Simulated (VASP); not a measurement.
Input of a VASP 6.6.1 run:

File INCAR:

```
PREC = Accurate
ENCUT = 520
EDIFF = 1E-6
ISMEAR = 0
SIGMA = 0.1
LREAL = False
LASPH = True
NELM = 80
ALGO = Fast
ISIF = 2
LWAVE = False
LCHARG = True
GGA = PE
LELF = True
LVHAR = True
NBANDS = 25
```

File KPOINTS:

```
regular mesh
0
Gamma
  18 18 18
```

POSCAR

```
Hg
1.0
    1.5172995541      0.8760133060      7.3353815168
   -1.5172995541      0.8760133060      7.3353815168
    0.0000000000     -1.7520266120      7.3353815168
Hg
3
Direct
    0.0000000000      0.0000000000      0.0000000000
    0.2219355900      0.2219355900      0.2219355900
    0.7780644100      0.7780644100      0.7780644100
```

Potentials or basis: VASP PAW PBE potentials, release 64 (Hg).

Run with:

```sh
$ cat potpaw_PBE.64/Hg/POTCAR > POTCAR
$ mpirun -np 1 vasp_std > vasp.out
```

Question: What does it give for the band gap on the k mesh?

Answer: Zero (bands 18 and 19 overlap by 1.64 eV).

Question: Predict the largest force.

Answer: 0.033 eV/Å.

Forces in eV/Å, atoms in the order of the input:
```
Hg   0.000  0.000  0.000
Hg   0.000  0.000  0.033
Hg   0.000  0.000 -0.033
```

Caveat: the cell differs from its parent crystal (Mg replaced by Hg, lengths x 0.962, strained); spin-orbit coupling is left out, which moves the levels of the heavy elements.

Run time: the PBE single point behind this (3 atoms in its input) took 50 min of wall time on one MPI rank of Intel Xeon Platinum 8488C (Sapphire Rapids). The host was shared with other jobs.
